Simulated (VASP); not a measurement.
# GeB2C2 (R3m) in VASP: single point with PBE

Aim: the single point of GeB2C2 with PBE.

Program: VASP 6.6.1. These are calculated values, not measurements. Logs are shortened: lines on timing, memory, paths and dates and some standing lists are left out, and cuts for length are marked.

**1. The cell of the first run**

It takes space group R3m (No. 160, trigonal). The conventional cell has a = 5.534 Å, b = 5.534 Å, c = 7.835 Å, α = 90.00°, β = 90.00°, γ = 120.00°. Within 2.3 Å of Ge (site symmetry 3m) lie 1 C at 1.74 Å and 1 B at 1.92 Å. Within 1.8 Å of B (site symmetry 3m) lie 1 C at 1.36 Å. Within 1.9 Å of B (site symmetry 3m) lie 2 C at 1.39 to 1.43 Å. Within 1.8 Å of C (site symmetry 3m) lie 2 B at 1.36 to 1.43 Å. Within 1.9 Å of C (site symmetry 3m) lie 1 B at 1.39 Å and 1 Ge at 1.74 Å.

The cell was generated, and may not be a known phase.

**2. Single point, PBE**

INCAR reads:

```
SYSTEM = GeB2C2
ALGO     = Normal         ! electronic algorithm
EDIFF    = 1E-6           ! SCF threshold, eV
ENCUT    = 600            ! plane-wave cutoff, eV
GGA      = PE             ! functional
GGA_COMPAT= .False.      
ISIF     = 2              ! what is computed and relaxed
ISMEAR   = 0              ! smearing method
LASPH    = .True.         ! aspherical terms in the spheres
LCHARG   = .False.        ! write CHGCAR
LREAL    = .False.        ! projectors in reciprocal space
LWAVE    = .False.        ! write WAVECAR
NBANDS   = 22             ! bands
NELM     = 120            ! most SCF steps
PREC     = Accurate       ! precision mode
SIGMA    = 0.2            ! smearing width, eV
```

KPOINTS reads:

```
k-points
0
Gamma
  4 4 4
  0 0 0
```

POSCAR reads:

```
GeB2C2
1.0
    2.7671057279      1.5975892383      2.6117535992
   -2.7671057279      1.5975892383      2.6117535992
    0.0000000000     -3.1951784723      2.6117536019
Ge B C
1 2 2
Direct
    0.8511697558      0.8511697558      0.8511697558
    0.0956331736      0.0956331736      0.0956331736
    0.4513979287      0.4513979287      0.4513979287
    0.2690373998      0.2690373998      0.2690373998
    0.6286387121      0.6286387121      0.6286387121
```

Potentials or basis: VASP PAW PBE potentials, release 64 (Ge_d, B, C).

Launch:

```sh
> cat potpaw_PBE.64/Ge_d/POTCAR potpaw_PBE.64/B/POTCAR potpaw_PBE.64/C/POTCAR > POTCAR
> mpirun -np 1 vasp_std > vasp.out
```

OUTCAR:

```text
SYSTEM = GeB2C2
   EDIFF = 1E-6
   ENCUT = 600
   GGA = PE
   ISIF = 2
   ISMEAR = 0
   LASPH = .True.
   LREAL = .False.
   NELM = 120
   PREC = Accurate

 ion  position               nearest neighbor table
   1  0.851  0.851  0.851-   5 1.74   2 1.92
   2  0.096  0.096  0.096-   4 1.36   1 1.92
   3  0.451  0.451  0.451-   5 1.39   4 1.43
   4  0.269  0.269  0.269-   2 1.36   3 1.43
   5  0.629  0.629  0.629-   3 1.39   1 1.74

  LATTYP: Found a trigonal (rhomboedric) cell.
 ALAT       =     4.1267932280
 COS(alpha) =     0.1008004436

  Lattice vectors:

 A1 = (   2.7671057279,   1.5975892383,   2.6117535992)
 A2 = (  -2.7671057279,   1.5975892383,   2.6117535992)
 A3 = (   0.0000000000,  -3.1951784723,   2.6117536019)

Analysis of symmetry for initial positions (statically):
=====================================================================
 Subroutine PRICEL returns:
 Original cell was already a primitive cell.

 Routine SETGRP: Setting up the symmetry group for a
 trigonal (rhombohedral) supercell.

 Subroutine GETGRP returns: Found  6 space group operations
 (whereof  6 operations were pure point group operations)
 out of a pool of 12 trial point group operations.

The static configuration has the point symmetry C_3v.

Analysis of symmetry for dynamics (positions and initial velocities):
=====================================================================
 Subroutine PRICEL returns:
 Original cell was already a primitive cell.

 Routine SETGRP: Setting up the symmetry group for a
 trigonal (rhombohedral) supercell.

 Subroutine GETGRP returns: Found  6 space group operations
 (whereof  6 operations were pure point group operations)
 out of a pool of 12 trial point group operations.

The dynamic configuration has the point symmetry C_3v.

 Subroutine INISYM returns: Found  6 space group operations
 (whereof  6 operations are pure point group operations),
 and found     1 'primitive' translations

----------------------------------------------------------------------------------------

                                     Primitive cell

  volume of cell :      69.2746
[... 78 lines left out ...]
   LNONCOLLINEAR =      F non collinear calculations
   LSORBIT =      F    spin-orbit coupling
   LASPH  =      T    aspherical Exc in radial PAW
   ENCUT  =  600.0 eV  44.10 Ry    6.64 a.u.   8.24  8.24  8.24*2*pi/ulx,y,z
   NELM   =    120;   NELMIN=  2; NELMDL= -5     # of ELM steps
   EDIFF  = 0.1E-05   stopping-criterion for ELM
   LREAL  =      F    real-space projection
   EDIFFG = 0.1E-04   stopping-criterion for IOM
   NSW    =      0    number of steps for IOM
   IBRION =     -1    ionic relax: 0-MD 1-quasi-New 2-CG
   NFREE  =      0    steps in history (QN), initial steepest desc. (CG)
   ISIF   =      2    stress and relaxation
   ISYM   =      2    0-nonsym 1-usesym 2-fastsym
   POTIM  = 0.5000    time-step for ionic-motion
   TEBEG  =    0.0;   TEEND  =   0.0 temperature during run
   PSTRESS=    0.0 pullay stress
   NELECT =      28.0000    total number of electrons
   NUPDOWN=      -1.0000    fix difference up-down
   EMIN   =  10.00;   EMAX   =-10.00  energy-range for DOS
   EFERMI =   0.00;   METHOD = LEGACY
   ISMEAR =     0;   SIGMA  =   0.20  broadening in eV -4-tet -1-fermi 0-gaus
   EFERMI_NEDOS =   21; number of points for ismear=-14 and -15
   IALGO  =     38    algorithm
   IMIX   =      4    mixing-type and parameters
     AMIX     =   0.40;   BMIX     =  1.00
     AMIX_MAG =   1.60;   BMIX_MAG =  1.00
  volume/ion in A,a.u.               =      13.85        93.50
  Fermi-wavevector in a.u.,A,eV,Ry     =   1.210420  2.287362 19.934119  1.465116
  Thomas-Fermi vector in A             =   2.345967
   LORBIT       =      0    0 simple, 1 ext, 2 COOP (PROOUT), +10 PAW based schemes
   GGA     = PE    functional components
   LHFCALC =     F    Hartree Fock is set to
   AEXX    =    0.0000 exact exchange contribution
   IVDW    =     0    specifies the selected vdW correction
   LEPSILON=     F    determine dielectric tensor
   LRPA    =     F    only Hartree local field effects (RPA)
 non-spin polarized calculation
 Gauss-broadening in eV      SIGMA  =   0.20
  energy-cutoff  :      600.00
  volume of cell :       69.27
 maximum number of plane-waves:      2326
 NGX is ok and might be reduce to    36

 number of electron      27.9999998 magnetization

 Free energy of the ion-electron system (eV)
  ---------------------------------------------------
  ext. energy  EPLUGINS =         0.00000000
  ---------------------------------------------------
  free energy    TOTEN  =       -29.66686272 eV

  energy without entropy =      -29.65434599  energy(sigma->0) =      -29.66060435

 E-fermi :   2.7616     XC(G=0):  -9.6974

 val. band max:        2.6777599150   @ k =   0.5000   0.5000   0.0000
 cond. band min:       2.8453474482   @ k =   0.5000   0.5000   0.0000
 fundamental gap:      0.1675875333
 Fermi energy:         2.7616335736

 k-point     1 :       0.0000    0.0000    0.0000
  band No.  band energies     occupation
      1     -22.8200      2.00000
      2     -22.8200      2.00000
      3     -22.7751      2.00000
      4     -22.6395      2.00000
      5     -22.6395      2.00000
      6     -10.6202      2.00000
[... 314 lines left out ...]
     21      10.9151      0.00000
     22      12.1172      0.00000

------------------------ aborting loop because EDIFF is reached ----------------------------------------

  FORCE on cell =-STRESS in cart. coord.  units (eV):
  Direction    XX          YY          ZZ          XY          YZ          ZX
  --------------------------------------------------------------------------------------
  -------------------------------------------------------------------------------------
  Total        0.1688003      0.1688003     -0.3918364      0.0000000     -0.0000000      0.0000000
  in kB        3.9039979      3.9039979     -9.0623539      0.0000000     -0.0000000      0.0000000
  external PRESSURE =      -0.4181193 kB  Pullay stress =       0.0000000 kB

 VOLUME and BASIS-vectors are now :
 -----------------------------------------------------------------------------
  energy-cutoff  :      600.00
  volume of cell :       69.27
      direct lattice vectors                 reciprocal lattice vectors
     2.767105728  1.597589238  2.611753599     0.180694216  0.104323854  0.127628170
    -2.767105728  1.597589238  2.611753599    -0.180694216  0.104323854  0.127628170
     0.000000000 -3.195178472  2.611753602     0.000000000 -0.208647708  0.127628170

 POSITION                                       TOTAL-FORCE (eV/Angst)
 -----------------------------------------------------------------------------------
      0.00000      0.00000      6.66914         0.000000     -0.000000     -0.011626
      0.00000      0.00000      0.74931         0.000000     -0.000000     -0.062177
      0.00000      0.00000      3.53682         0.000000     -0.000000     -0.011958
      0.00000      0.00000      2.10798         0.000000      0.000000      0.054843
      0.00000      0.00000      4.92555         0.000000      0.000000      0.030917
 -----------------------------------------------------------------------------------
    total drift:                               -0.000000      0.000000     -0.000176

  FREE ENERGIE OF THE ION-ELECTRON SYSTEM (eV)
  ---------------------------------------------------
  free  energy   TOTEN  =       -29.6668627161 eV

  energy  without entropy=      -29.6543459909  energy(sigma->0) =      -29.66060435
```

OSZICAR:

```text
N       E                     dE             d eps       ncg     rms          rms(c)
DAV:   1     0.208696369766E+03    0.20870E+03   -0.14001E+04   712   0.252E+03
DAV:   2    -0.436311633036E+01   -0.21306E+03   -0.20038E+03   670   0.674E+02
DAV:   3    -0.344066775186E+02   -0.30044E+02   -0.29654E+02   716   0.131E+02
DAV:   4    -0.359308642482E+02   -0.15242E+01   -0.15223E+01   680   0.348E+01
DAV:   5    -0.359653557281E+02   -0.34491E-01   -0.34489E-01   732   0.534E+00    0.125E+01
DAV:   6    -0.300671861081E+02    0.58982E+01   -0.20623E+01   828   0.313E+01    0.550E+00
DAV:   7    -0.297461174913E+02    0.32107E+00   -0.25319E+00   674   0.832E+00    0.303E+00
DAV:   8    -0.296765051966E+02    0.69612E-01   -0.27910E-01   718   0.359E+00    0.130E+00
DAV:   9    -0.296668342141E+02    0.96710E-02   -0.32907E-02   694   0.124E+00    0.362E-01
DAV:  10    -0.296668225315E+02    0.11683E-04   -0.30192E-03   668   0.361E-01    0.113E-01
DAV:  11    -0.296668555857E+02   -0.33054E-04   -0.48684E-04   758   0.240E-01    0.346E-02
DAV:  12    -0.296668609615E+02   -0.53758E-05   -0.81500E-05   794   0.850E-02    0.172E-02
DAV:  13    -0.296668625635E+02   -0.16020E-05   -0.97710E-06   730   0.295E-02    0.593E-03
DAV:  14    -0.296668627161E+02   -0.15257E-06   -0.13303E-06   388   0.756E-03
   1 F= -.29666863E+02 E0= -.29660604E+02  d E =-.125167E-01
```

It took 36 s on 1 thread of Intel Xeon 8481C, shared host; peak memory 0.21 GiB.

Results:

```yaml
Free_energy: -29.6669 eV
Pressure: 0.0 GPa
Largest_force: 0.062 eV/Å
Band_gap_on_the_k_mesh: 0.17 eV
```

Forces on the atoms (eV/Å):
```
Ge   0.000  0.000 -0.012
B    0.000  0.000 -0.062
B    0.000  0.000 -0.012
C    0.000  0.000  0.055
C    0.000  0.000  0.031
```

A k mesh can miss the band edges.
